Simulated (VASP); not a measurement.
# W2C3 (Pn-3m) in VASP: single point with PBE

Aim: the single point of W2C3 with PBE.

Everything below comes from runs of VASP 6.6.1. Logs are shortened: lines on timing, memory, paths and dates and some standing lists are left out, and cuts for length are marked.

### 1 The cell of the first run

The structure is cubic, space group Pn-3m (No. 224). The conventional cell has a = 4.692 Å, b = 4.692 Å, c = 4.692 Å, α = 90.00°, β = 90.00°, γ = 90.00°. Within 2.7 Å of W (site symmetry -3m) lie 8 C at 2.03 to 2.35 Å. C (site symmetry -43m) has 4 W at 2.03 Å and 4 C at 2.03 Å within 2.7 Å. C (site symmetry -3m) has 2 C at 2.03 Å and 6 W at 2.35 Å within 2.7 Å.

The cell was generated, and may not be a known phase.

### 2 Single point, PBE

INCAR reads:

```
ALGO = Normal
EDIFF = 1E-6
ENCUT = 600
GGA = PE
GGA_COMPAT = F
ISIF = 2
ISMEAR = 0
LASPH = T
LCHARG = F
LREAL = F
LWAVE = F
NBANDS = 51
NELM = 120
PREC = Accurate
SIGMA = 0.2
```

KPOINTS reads:

```
k-points
0
Gamma
  3 3 3
```

POSCAR reads:

```
W2C3
1.0
    4.6915148479      0.0000000000      0.0000000000
    0.0000000000      4.6915148479      0.0000000000
    0.0000000000      0.0000000000      4.6915148479
W C
4 6
Direct
    0.7500000000      0.7500000000      0.7500000000
    0.2500000000      0.2500000000      0.7500000000
    0.2500000000      0.7500000000      0.2500000000
    0.7500000000      0.2500000000      0.2500000000
    0.0000000000      0.0000000000      0.0000000000
    0.5000000000      0.5000000000      0.5000000000
    0.2500000000      0.2500000000      0.2500000000
    0.7500000000      0.7500000000      0.2500000000
    0.7500000000      0.2500000000      0.7500000000
    0.2500000000      0.7500000000      0.7500000000
```

Potentials or basis: VASP PAW PBE potentials, release 64 (W_sv, C).

Started as:

```bash
> cat potpaw_PBE.64/W_sv/POTCAR potpaw_PBE.64/C/POTCAR > POTCAR
> mpirun -np 1 vasp_std > vasp.out
```

OUTCAR:

```text
EDIFF = 1E-6
   ENCUT = 600
   GGA = PE
   ISIF = 2
   ISMEAR = 0
   LASPH = T
   LREAL = F
   NELM = 120
   PREC = Accurate

 ion  position               nearest neighbor table
   1  0.750  0.750  0.750-   5 2.03   6 2.03   8 2.35   9 2.35  10 2.35   8 2.35   9 2.35  10 2.35
                             3 3.32   4 3.32   4 3.32   2 3.32   4 3.32   2 3.32   4 3.32   2 3.32
   2  0.250  0.250  0.750-   5 2.03   6 2.03   7 2.35   9 2.35  10 2.35   7 2.35  10 2.35   9 2.35
                             3 3.32   4 3.32   4 3.32   1 3.32   3 3.32   1 3.32   3 3.32   1 3.32
   3  0.250  0.750  0.250-   5 2.03   6 2.03   7 2.35   8 2.35  10 2.35  10 2.35   7 2.35   8 2.35
                             1 3.32   2 3.32   4 3.32   2 3.32   4 3.32   1 3.32   2 3.32   1 3.32
   4  0.750  0.250  0.250-   5 2.03   6 2.03   7 2.35   8 2.35   9 2.35   9 2.35   8 2.35   7 2.35
                             1 3.32   2 3.32   3 3.32   1 3.32   3 3.32   1 3.32   1 3.32   2 3.32
   5  0.000  0.000  0.000-   1 2.03   2 2.03   3 2.03   4 2.03   7 2.03   8 2.03   9 2.03  10 2.03

   6  0.500  0.500  0.500-   1 2.03   2 2.03   3 2.03   4 2.03   7 2.03   8 2.03   9 2.03  10 2.03

   7  0.250  0.250  0.250-   5 2.03   6 2.03   4 2.35   2 2.35   3 2.35   2 2.35   3 2.35   4 2.35

   8  0.750  0.750  0.250-   5 2.03   6 2.03   4 2.35   1 2.35   3 2.35   1 2.35   4 2.35   3 2.35

   9  0.750  0.250  0.750-   5 2.03   6 2.03   4 2.35   1 2.35   2 2.35   4 2.35   1 2.35   2 2.35

  10  0.250  0.750  0.750-   5 2.03   6 2.03   3 2.35   1 2.35   2 2.35   3 2.35   2 2.35   1 2.35

  LATTYP: Found a simple cubic cell.
 ALAT       =     4.6915148479

  Lattice vectors:

 A1 = (   4.6915148479,   0.0000000000,   0.0000000000)
 A2 = (   0.0000000000,   4.6915148479,   0.0000000000)
 A3 = (   0.0000000000,   0.0000000000,   4.6915148479)

Analysis of symmetry for initial positions (statically):
=====================================================================
 Subroutine PRICEL returns:
 Original cell was already a primitive cell.

 Routine SETGRP: Setting up the symmetry group for a
 simple cubic supercell.

 Subroutine GETGRP returns: Found 48 space group operations
 (whereof 24 operations were pure point group operations)
 out of a pool of 48 trial point group operations.

The static configuration has the point symmetry T_d .
 The point group associated with its full space group is O_h .

Analysis of symmetry for dynamics (positions and initial velocities):
=====================================================================
 Subroutine PRICEL returns:
 Original cell was already a primitive cell.

 Routine SETGRP: Setting up the symmetry group for a
 simple cubic supercell.

 Subroutine GETGRP returns: Found 48 space group operations
 (whereof 24 operations were pure point group operations)
 out of a pool of 48 trial point group operations.

The dynamic configuration has the point symmetry T_d .
 The point group associated with its full space group is O_h .

 Subroutine INISYM returns: Found 48 space group operations
 (whereof 24 operations are pure point group operations),
 and found     1 'primitive' translations

----------------------------------------------------------------------------------------

                                     Primitive cell

  volume of cell :     103.2617

  direct lattice vectors                    reciprocal lattice vectors
     4.691514848  0.000000000  0.000000000     0.213150770  0.000000000  0.000000000
     0.000000000  4.691514848  0.000000000     0.000000000  0.213150770  0.000000000
     0.000000000  0.000000000  4.691514848     0.000000000  0.000000000  0.213150770

  length of vectors
     4.691514848  4.691514848  4.691514848     0.213150770  0.213150770  0.213150770

  position of ions in fractional coordinates (direct lattice)
     0.750000000  0.750000000  0.750000000
     0.250000000  0.250000000  0.750000000
     0.250000000  0.750000000  0.250000000
     0.750000000  0.250000000  0.250000000
     0.000000000  0.000000000  0.000000000
     0.500000000  0.500000000  0.500000000
     0.250000000  0.250000000  0.250000000
     0.750000000  0.750000000  0.250000000
     0.750000000  0.250000000  0.750000000
     0.250000000  0.750000000  0.750000000

  ion indices of the primitive-cell ions
   primitive index   ion index
                 1           1
                 2           2
                 3           3
                 4           4
                 5           5
                 6           6
                 7           7
                 8           8
                 9           9
                10          10

----------------------------------------------------------------------------------------

 KPOINTS: k-points

Automatic generation of k-mesh.
 Grid dimensions read from file:
 generate k-points for:    3    3    3

 Generating k-lattice:

  Cartesian coordinates                     Fractional coordinates (reciprocal lattice)
     0.071050257  0.000000000  0.000000000     0.333333333  0.000000000  0.000000000
     0.000000000  0.071050257  0.000000000     0.000000000  0.333333333  0.000000000
     0.000000000  0.000000000  0.071050257     0.000000000  0.000000000  0.333333333

  Length of vectors
     0.071050257  0.071050257  0.071050257

  Shift w.r.t. Gamma in fractional coordinates (k-lattice)
     0.000000000  0.000000000  0.000000000

 Subroutine IBZKPT returns following result:
 ===========================================

 Found      4 irreducible k-points:

 Following reciprocal coordinates:
            Coordinates               Weight
  0.000000  0.000000  0.000000      1.000000
  0.333333  0.000000  0.000000      6.000000
  0.333333  0.333333  0.000000     12.000000
  0.333333  0.333333  0.333333      8.000000
   k-points           NKPTS =      4   k-points in BZ     NKDIM =      4   number of bands    NBANDS=     51
   number of dos      NEDOS =    301   number of ions     NIONS =     10
   total plane-waves  NPLWV =  64000
   dimension x,y,z NGX =    40 NGY =   40 NGZ =   40
   dimension x,y,z NGXF=    80 NGYF=   80 NGZF=   80
   ions per type =               4   6
   NGX,Y,Z   is equivalent  to a cutoff of  14.17, 14.17, 14.17 a.u.
   NGXF,Y,Z  is equivalent  to a cutoff of  28.35, 28.35, 28.35 a.u.
 SYSTEM =  unknown system
   PREC   = accura    normal or accurate (medium, high low for compatibility)
   ISTART =      0    job   : 0-new  1-cont  2-samecut
   ICHARG =      2    charge: 1-file 2-atom 10-const
   ISPIN  =      1    spin polarized calculation?
   LNONCOLLINEAR =      F non collinear calculations
   LSORBIT =      F    spin-orbit coupling
   LASPH  =      T    aspherical Exc in radial PAW
   ENCUT  =  600.0 eV  44.10 Ry    6.64 a.u.   9.37  9.37  9.37*2*pi/ulx,y,z
   NELM   =    120;   NELMIN=  2; NELMDL= -5     # of ELM steps
   EDIFF  = 0.1E-05   stopping-criterion for ELM
   LREAL  =      F    real-space projection
   EDIFFG = 0.1E-04   stopping-criterion for IOM
   NSW    =      0    number of steps for IOM
   IBRION =     -1    ionic relax: 0-MD 1-quasi-New 2-CG
   NFREE  =      0    steps in history (QN), initial steepest desc. (CG)
   ISIF   =      2    stress and relaxation
   ISYM   =      2    0-nonsym 1-usesym 2-fastsym
   POTIM  = 0.5000    time-step for ionic-motion
   TEBEG  =    0.0;   TEEND  =   0.0 temperature during run
   PSTRESS=    0.0 pullay stress
   NELECT =      80.0000    total number of electrons
   NUPDOWN=      -1.0000    fix difference up-down
   EMIN   =  10.00;   EMAX   =-10.00  energy-range for DOS
   EFERMI =   0.00;   METHOD = LEGACY
   ISMEAR =     0;   SIGMA  =   0.20  broadening in eV -4-tet -1-fermi 0-gaus
   EFERMI_NEDOS =   21; number of points for ismear=-14 and -15
   IALGO  =     38    algorithm
   IMIX   =      4    mixing-type and parameters
     AMIX     =   0.40;   BMIX     =  1.00
     AMIX_MAG =   1.60;   BMIX_MAG =  1.00
  volume/ion in A,a.u.               =      10.33        69.68
  Fermi-wavevector in a.u.,A,eV,Ry     =   1.503575  2.841345 30.759200  2.260737
  Thomas-Fermi vector in A             =   2.614667
   LORBIT       =      0    0 simple, 1 ext, 2 COOP (PROOUT), +10 PAW based schemes
   GGA     = PE    functional components
   LHFCALC =     F    Hartree Fock is set to
   AEXX    =    0.0000 exact exchange contribution
   IVDW    =     0    specifies the selected vdW correction
   LEPSILON=     F    determine dielectric tensor
   LRPA    =     F    only Hartree local field effects (RPA)
 non-spin polarized calculation
 Gauss-broadening in eV      SIGMA  =   0.20
  energy-cutoff  :      600.00
  volume of cell :      103.26
 maximum number of plane-waves:      3483
 NGX is ok and might be reduce to    40

 number of electron      80.0000007 magnetization

 Free energy of the ion-electron system (eV)
  ---------------------------------------------------
  ext. energy  EPLUGINS =         0.00000000
  ---------------------------------------------------
  free energy    TOTEN  =       -89.20511681 eV

  energy without entropy =      -89.03387124  energy(sigma->0) =      -89.11949402

 E-fermi :  10.8840     XC(G=0): -13.2314

 val. band max:       10.8127923812   @ k =   0.3333   0.3333   0.3333
 cond. band min:      10.9562889899   @ k =   0.3333   0.0000   0.0000
 fundamental gap:      0.1434966087
 Fermi energy:        10.8839844426

 k-point     1 :       0.0000    0.0000    0.0000
  band No.  band energies     occupation
      1     -64.2059      2.00000
      2     -64.1866      2.00000
      3     -64.1866      2.00000
      4     -64.1866      2.00000
      5     -28.8112      2.00000
      6     -28.5499      2.00000
[... 43 lines left out ...]
     50      13.1577      0.00000
     51      13.5147      0.00000

 k-point     2 :       0.3333    0.0000    0.0000
  band No.  band energies     occupation
      1     -64.2011      2.00000
      2     -64.1914      2.00000
      3     -64.1866      2.00000
      4     -64.1866      2.00000
      5     -28.7445      2.00000
      6     -28.6133      2.00000
[... 43 lines left out ...]
     50      12.9929      0.00000
     51      13.3936      0.00000

 k-point     3 :       0.3333    0.3333    0.0000
  band No.  band energies     occupation
      1     -64.1975      2.00000
      2     -64.1906      2.00000
      3     -64.1899      2.00000
      4     -64.1878      2.00000
      5     -28.7185      2.00000
      6     -28.6538      2.00000
[... 43 lines left out ...]
     50      13.6223      0.00000
     51      13.8715      0.00000

 k-point     4 :       0.3333    0.3333    0.3333
  band No.  band energies     occupation
      1     -64.1951      2.00000
      2     -64.1908      2.00000
      3     -64.1899      2.00000
      4     -64.1899      2.00000
      5     -28.7866      2.00000
      6     -28.6047      2.00000
[... 43 lines left out ...]
     50      15.7102      0.00000
     51      15.9064      0.00000

------------------------ aborting loop because EDIFF is reached ----------------------------------------

  FORCE on cell =-STRESS in cart. coord.  units (eV):
  Direction    XX          YY          ZZ          XY          YZ          ZX
  --------------------------------------------------------------------------------------
  -------------------------------------------------------------------------------------
  Total        0.3707961      0.3707961      0.3707961      0.0000000     -0.0000000      0.0000000
  in kB        5.7531601      5.7531601      5.7531601      0.0000000     -0.0000000      0.0000000
  external PRESSURE =       5.7531601 kB  Pullay stress =       0.0000000 kB

 VOLUME and BASIS-vectors are now :
 -----------------------------------------------------------------------------
  energy-cutoff  :      600.00
  volume of cell :      103.26
      direct lattice vectors                 reciprocal lattice vectors
     4.691514848  0.000000000  0.000000000     0.213150770  0.000000000  0.000000000
     0.000000000  4.691514848  0.000000000     0.000000000  0.213150770  0.000000000
     0.000000000  0.000000000  4.691514848     0.000000000  0.000000000  0.213150770

 POSITION                                       TOTAL-FORCE (eV/Angst)
 -----------------------------------------------------------------------------------
      3.51864      3.51864      3.51864         0.000000      0.000000      0.000000
      1.17288      1.17288      3.51864        -0.000000      0.000000      0.000000
      1.17288      3.51864      1.17288        -0.000000     -0.000000     -0.000000
      3.51864      1.17288      1.17288        -0.000000     -0.000000     -0.000000
      0.00000      0.00000      0.00000         0.000000      0.000000     -0.000000
      2.34576      2.34576      2.34576         0.000000      0.000000     -0.000000
      1.17288      1.17288      1.17288        -0.000000      0.000000     -0.000000
      3.51864      3.51864      1.17288         0.000000     -0.000000      0.000000
      3.51864      1.17288      3.51864        -0.000000     -0.000000      0.000000
      1.17288      3.51864      3.51864        -0.000000     -0.000000     -0.000000
 -----------------------------------------------------------------------------------
    total drift:                                0.000000      0.000000      0.000000

  FREE ENERGIE OF THE ION-ELECTRON SYSTEM (eV)
  ---------------------------------------------------
  free  energy   TOTEN  =       -89.2051168062 eV

  energy  without entropy=      -89.0338712387  energy(sigma->0) =      -89.11949402
```

Wall time 42 s (1 thread of Intel Xeon 8481C, shared host); peak memory 0.24 GiB.

Results:

```yaml
Free_energy: -89.2051 eV
Pressure: 0.6 GPa
Band_gap_on_the_k_mesh: zero (filled and empty bands touch)
```

Caveat: the k points lie up to 0.45 Å⁻¹ apart; spin-orbit coupling is left out, which moves the levels of the heavy elements.

The gap in the log of VASP goes by the Fermi energy; the results here count the filled bands.